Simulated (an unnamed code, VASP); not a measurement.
# Two plane-wave programs on HfS2

```xyz
9
Lattice="0.0000 6.3677 0.0000 -5.5146 -3.1838 0.0000 0.0000 0.0000 21.4800" Properties=species:S:1:pos:R:3 pbc="T T T"
S    -3.6764    2.1226    7.5225
S    -5.5148   -1.0609    7.5225
S    -1.8386    5.3063    7.5225
S    -1.8383    1.0611   10.3471
S    -3.6769    4.2452   10.3471
S    -5.5146    1.0616   10.3471
Hf   -3.6766    0.0001    8.9288
Hf   -0.0002    0.0001    8.9281
Hf   -1.8384    3.1839    8.9284
```

Alike in both runs: task single point; functional PBEsol; k mesh 6 × 6 × 1; occupations gaussian, width 0.04 eV; no spin polarisation.

```csv
,VASP,unnamed code
version,VASP 6.6.1,unnamed code
potentials or method,"VASP PAW PBE potentials, release 64 (S, Hf_pv), cutoff 400 eV","scalar-relativistic, plane waves, PAW"
valence electrons in the cell,66,114
```

|  | VASP | unnamed code | unnamed code less VASP |
| --- | --- | --- | --- |
| gap on the k mesh at the Fermi level (eV) | 1.38 | 1.36 | -0.016 |
| least direct gap on the mesh (eV) | 1.80 | 1.80 | -0.009 |
| rms of the force components (eV/Å) | 0.060 | 0.046 | -0.0141 |

VASP's potentials were made for PBE, not for PBEsol, and the unnamed code warns of the same on its side. VASP's potentials hold 66 valence electrons a cell and the unnamed code's 114, so a difference there can come from the potentials and not from the codes. The unnamed code's warnings: structure snapped to symmetry, xc potential rough in thin density.

Neither program's run includes spin-orbit coupling.

How long it took:

|  | VASP | unnamed code |
| --- | --- | --- |
| wall time | not given | 9.1 s |
| run on | 1 core | 4 threads |
| processor | Intel Xeon 8259CL | Intel Xeon 6975P-C (Granite Rapids) |
| launch command | `mpirun -np 1 vasp_std > vasp.out` | `dft run input.yaml --threads 4 --pin off --max-ram 11264MiB --backend cpu --events-out ev --progress --plain --runs-dir out` |

Each run was timed once on a shared host, so it is rough. A time includes anything else that the run computed. The unnamed code was a development build. These times show the scale of the cost.
